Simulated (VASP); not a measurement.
# Co (P6_3/mmc) in VASP: further runs, part 2 of 2

VASP 6.6.1. Earlier steps stand in the parts before.

## (3) Single point, RPBE

INCAR reads:

```
SYSTEM = Co
ALGO     = Normal         ! electronic algorithm
EDIFF    = 1E-6           ! SCF threshold, eV
ENCUT    = 520            ! plane-wave cutoff, eV
GGA      = RP             ! functional
ISIF     = 2              ! what is computed and relaxed
ISMEAR   = -1             ! smearing method
LASPH    = .True.         ! aspherical terms in the spheres
LCHARG   = .False.        ! write CHGCAR
LREAL    = .False.        ! projectors in reciprocal space
LWAVE    = .False.        ! write WAVECAR
NBANDS   = 16             ! bands
NELM     = 80             ! most SCF steps
PREC     = Accurate       ! precision mode
SIGMA    = 0.1            ! smearing width, eV
```

KPOINTS reads:

```
k-points
0
Gamma
  14 14 8
  0 0 0
```

POSCAR reads:

```
Co
1.0
    2.4781031202      0.0000000000      0.0000000000
   -1.2390515601      2.1461002553      0.0000000000
    0.0000000000      0.0000000000      3.9926969131
Co
2
Direct
    0.3333333333      0.6666666667      0.2500000000
    0.6666666667      0.3333333333      0.7500000000
```

Potentials or basis: VASP PAW PBE potentials, release 64 (Co).

Run with:

```bash
> cat potpaw_PBE.64/Co/POTCAR > POTCAR
> mpirun -np 1 vasp_std > vasp.out
```

It took 14 s on 1 thread of Intel Xeon 6975P-C (Granite Rapids), shared host; peak memory 0.15 GiB.

It converged, with:

```yaml
Free_energy: -12.6119 eV
Pressure: -0.5 GPa
Band_gap_on_the_k_mesh: zero (bands 9 and 10 overlap by 1.51 eV)
```

Stress tensor (GPa, compression positive):
```
-0.40  0.00  0.00
 0.00 -0.40  0.00
 0.00  0.00 -0.55
```

Levels at points of the mesh, in eV from the Fermi level:
| k point | band 6 | band 7 | band 8 | band 9 | band 10 | band 11 | band 12 | band 13 |
| --- | --- | --- | --- | --- | --- | --- | --- | --- |
| (0.00, 0.00, 0.00) | -1.45 | -1.45 | -1.09 | -1.09 | -0.01 | 0.11 | 0.11 | 7.13 |
| (0.50, 0.00, 0.00) | -1.78 | -1.41 | 0.25 | 0.36 | 0.41 | 1.93 | 3.91 | 10.14 |
| (0.00, 0.00, 0.50) | -1.87 | -1.87 | -1.87 | -0.22 | -0.22 | -0.22 | -0.22 | 15.62 |
| (0.50, 0.00, 0.50) | -0.96 | -0.33 | -0.33 | 0.35 | 0.35 | 1.91 | 1.91 | 7.93 |

Caveat: the PAW data sets were made with another functional, which shifts forces and pressure a little; the run has no spin polarisation. Spin polarisation is off, so any magnetic state and its effect on volume and gap are missing.

## (4) Relaxation of cell and atoms, RPBE

This run uses another cell than the first one, of 11.07 Å³/atom.

INCAR reads:

```
ALGO = Normal
EDIFF = 1E-6
EDIFFG = -0.01
ENCUT = 600
GGA = RP
IBRION = 2
ISIF = 3
ISMEAR = -1
LASPH = True
LCHARG = False
LREAL = False
LWAVE = False
NELM = 80
NSW = 80
PREC = Accurate
SIGMA = 0.1
```

KPOINTS reads:

```
k-points
0
Gamma
  14 14 8
```

POSCAR reads:

```
Co
1.0
    2.5070990085      0.0000000000      0.0000000000
   -1.2535495042      2.1712114311      0.0000000000
    0.0000000000      0.0000000000      4.0686000000
Co
2
Direct
    0.3333333333      0.6666666667      0.2500000000
    0.6666666667      0.3333333333      0.7500000000
```

Run with:

```bash
> cat potpaw_PBE.64/Co/POTCAR > POTCAR
> mpirun -np 1 vasp_std > vasp.out
```

It took 76 s on 1 thread of Intel Xeon 6975P-C (Granite Rapids), shared host; peak memory 0.17 GiB.

It converged, with:

```yaml
Free_energy: -12.6117 eV
Relaxed_volume: 10.59 Å³/atom
Relaxed_cell: a = 2.476 Å, b = 2.476 Å, c = 3.988 Å, α = 90.00°, β = 90.00°, γ = 120.00°
Space_group_after_relaxing_to_0.1_Å: P6_3/mmc (No. 194)
Energy_gained_by_relaxing: 14.8 meV/atom
Ionic_steps: 12
Pressure_after_relaxing: 0.0 GPa
Band_gap_on_the_k_mesh: zero (bands 9 and 10 overlap by 1.51 eV)
```

The path:
| step | energy change (eV) | largest force (eV/Å) | pressure (GPa) | volume (Å³) |
| --- | --- | --- | --- | --- |
| 1 | 0.0000 | 0.0000 | -9.06 | 22.15 |
| 2 | 0.0054 | 0.0000 | 12.03 | 20.20 |
| 3 | -0.0294 | 0.0000 | -0.01 | 21.18 |
| 4 | -0.0294 | 0.0000 | 0.21 | 21.16 |
| 5 | -0.0296 | 0.0000 | 0.14 | 21.16 |
| 6 | -0.0296 | 0.0000 | 0.13 | 21.16 |
| 7 | -0.0295 | 0.0000 | 0.17 | 21.16 |
| 8 | -0.0296 | 0.0000 | 0.15 | 21.16 |
| 9 | -0.0296 | 0.0000 | 0.11 | 21.16 |
| 10 | -0.0296 | 0.0000 | 0.19 | 21.16 |
| 11 | -0.0296 | 0.0000 | -0.26 | 21.20 |
| 12 | -0.0296 | 0.0000 | 0.03 | 21.18 |

Final structure:
```cif
data_structure
_symmetry_space_group_name_H-M 'P 1'
_symmetry_Int_Tables_number 1
_cell_length_a 2.4763
_cell_length_b 2.4763
_cell_length_c 3.9878
_cell_angle_alpha 90.000
_cell_angle_beta 90.000
_cell_angle_gamma 120.000
_cell_volume 21.18
loop_
_atom_site_label
_atom_site_type_symbol
_atom_site_fract_x
_atom_site_fract_y
_atom_site_fract_z
_atom_site_occupancy
Co1 Co 0.33333 0.66667 0.25000 1
Co2 Co 0.66667 0.33333 0.75000 1
```

Levels at points of the mesh, in eV from the Fermi level:
| k point | band 5 | band 6 | band 7 | band 8 | band 9 | band 10 | band 11 | band 12 | band 13 |
| --- | --- | --- | --- | --- | --- | --- | --- | --- | --- |
| (0.00, 0.00, 0.00) | -1.81 | -1.45 | -1.45 | -1.10 | -1.10 | -0.01 | 0.11 | 0.11 | 7.16 |
| (0.50, 0.00, 0.00) | -2.00 | -1.79 | -1.41 | 0.24 | 0.36 | 0.41 | 1.93 | 3.92 | 10.16 |
| (0.00, 0.00, 0.50) | -1.88 | -1.88 | -1.88 | -1.88 | -0.22 | -0.22 | -0.22 | -0.22 | 15.66 |
| (0.50, 0.00, 0.50) | -0.96 | -0.96 | -0.33 | -0.33 | 0.35 | 0.35 | 1.91 | 1.91 | 7.95 |

Caveat: the PAW data sets were made with another functional, which shifts forces and pressure a little; the run has no spin polarisation. Spin polarisation is off, so any magnetic state and its effect on volume and gap are missing.

## (5) Single point, RPBE (9.34 Å³/atom)

This run uses another cell than the first one, of 9.34 Å³/atom.

INCAR reads:

```
  PREC = Accurate
  ENCUT = 520
  EDIFF = 1E-7
  ISMEAR = -1
  SIGMA = 0.1
  LREAL = F
  LASPH = T
  NELM = 80
  ALGO = Normal
  ISIF = 2
  LWAVE = F
  LCHARG = F
  GGA = RP
  NBANDS = 16
```

KPOINTS reads:

```
regular mesh
0
Gamma
  24 24 13
```

POSCAR reads:

```
Co
1.0
    2.3747264996      0.0000000000      0.0000000000
   -1.1873632498      2.0565734757      0.0000000000
    0.0000000000      0.0000000000      3.8261374545
Co
2
Direct
    0.3333333333      0.6666666667      0.2500000000
    0.6666666667      0.3333333333      0.7500000000
```

Run with:

```bash
> cat potpaw_PBE.64/Co/POTCAR > POTCAR
> mpirun -np 1 vasp_std > vasp.out
```

Wall time 46 s (1 thread of Intel Xeon 6975P-C (Granite Rapids), shared host); peak memory 0.22 GiB.

It converged, with:

```
Free energy            : -12.3479 eV
Pressure               : 38.4 GPa
Band gap on the k mesh : zero (bands 9 and 10 overlap by 1.79 eV)
```

Stress tensor (GPa, compression positive):
```
38.11  0.00  0.00
 0.00 38.11  0.00
 0.00  0.00 38.85
```

Levels at points of the mesh, in eV from the Fermi level:
```
           k point  band 6  band 7  band 8  band 9  band 10  band 11  band 12  band 13
(0.00, 0.00, 0.00)   -1.76   -1.76   -1.33   -1.33    -0.16     0.12     0.12     8.25
(0.50, 0.00, 0.00)   -2.16   -1.70    0.29    0.43     0.49     2.21     4.50    11.15
```

Caveat: the cell stands under pressure; the PAW data sets were made with another functional, which shifts forces and pressure a little; the run has no spin polarisation.

## (6) Single point, RPBE (9.77 Å³/atom)

This run uses another cell than the first one, of 9.77 Å³/atom.

INCAR reads:

```
PREC     = Accurate       # precision mode
ENCUT    = 520            # plane-wave cutoff, eV
EDIFF    = 1E-6           # SCF threshold, eV
ISMEAR   = -1             # smearing method
SIGMA    = 0.1            # smearing width, eV
LREAL    = F              # projectors in reciprocal space
LASPH    = T              # aspherical terms in the spheres
NELM     = 60             # most SCF steps
ALGO     = Normal         # electronic algorithm
ISIF     = 2              # what is computed and relaxed
LWAVE    = F              # write WAVECAR
LCHARG   = F              # write CHGCAR
GGA      = RP             # functional
NBANDS   = 16             # bands
```

KPOINTS is that of step 5.

POSCAR reads:

```
Co
1.0
    2.4101754050      0.0000000000      0.0000000000
   -1.2050877025      2.0872731283      0.0000000000
    0.0000000000      0.0000000000      3.8832524041
Co
2
Direct
    0.3333333333      0.6666666667      0.2500000000
    0.6666666667      0.3333333333      0.7500000000
```

Potentials or basis: VASP PAW PBE potentials, release 64 (Co).

Run with:

```bash
> cat potpaw_PBE.64/Co/POTCAR > POTCAR
> mpirun -np 1 vasp_std > vasp.out
```

It took 49 s on 1 thread of Intel Xeon 6975P-C (Granite Rapids), shared host; peak memory 0.22 GiB.

The run converged. Its results:

| Item | Value |
| --- | --- |
| Free energy | -12.5069 eV |
| Pressure | 22.3 GPa |
| Band gap on the k mesh | zero (bands 9 and 10 overlap by 1.67 eV) |

Stress tensor (GPa, compression positive):
```
22.21  0.00  0.00
 0.00 22.21  0.00
 0.00  0.00 22.60
```

Levels at points of the mesh, in eV from the Fermi level:
| k point | band 5 | band 6 | band 7 | band 8 | band 9 | band 10 | band 11 | band 12 | band 13 | band 14 |
| --- | --- | --- | --- | --- | --- | --- | --- | --- | --- | --- |
| (0.00, 0.00, 0.00) | -2.05 | -1.64 | -1.64 | -1.24 | -1.24 | -0.11 | 0.12 | 0.12 | 7.84 | 22.67 |
| (0.50, 0.00, 0.00) | -2.26 | -2.02 | -1.59 | 0.28 | 0.41 | 0.46 | 2.11 | 4.28 | 10.78 | 11.59 |

Caveat: the cell stands under pressure; the PAW data sets were made with another functional, which shifts forces and pressure a little; the run has no spin polarisation.

## (7) Summary

| task | spin | cell | k mesh | cutoff (eV) | gap on the mesh (eV) | pressure (GPa) |
| --- | --- | --- | --- | --- | --- | --- |
| single point | non-collinear, zero start, SOC | a = 2.478, b = 2.478, c = 3.993 Å, angles 90.0, 90.0, 120.0°, 2 atoms | 14 × 14 × 8 | 520 | - | -0.4 |
| single point | off | a = 2.478, b = 2.478, c = 3.993 Å, angles 90.0, 90.0, 120.0°, 2 atoms | 14 × 14 × 8 | 520 | none | -0.5 |
| relaxation of cell and atoms | off | relaxed from a = 2.507, b = 2.507, c = 4.069 Å, angles 90.0, 90.0, 120.0°, 2 atoms | 14 × 14 × 8 | 600 | none | 0.0 |
| single point | off | a = 2.375, b = 2.375, c = 3.826 Å, angles 90.0, 90.0, 120.0°, 2 atoms | 24 × 24 × 13 | 520 | none | 38.4 |
| single point | off | a = 2.410, b = 2.410, c = 3.883 Å, angles 90.0, 90.0, 120.0°, 2 atoms | 24 × 24 × 13 | 520 | none | 22.3 |

Alike in all rows: level RPBE; potentials or basis VASP PAW PBE potentials, release 64 (Co); smearing fermi-dirac 0.1 eV.

Caveats: the PAW data sets were made with another functional, which shifts forces and pressure a little; the cell stands under pressure (at least some runs).

Absolute energies hang on the potentials; compare differences alone.
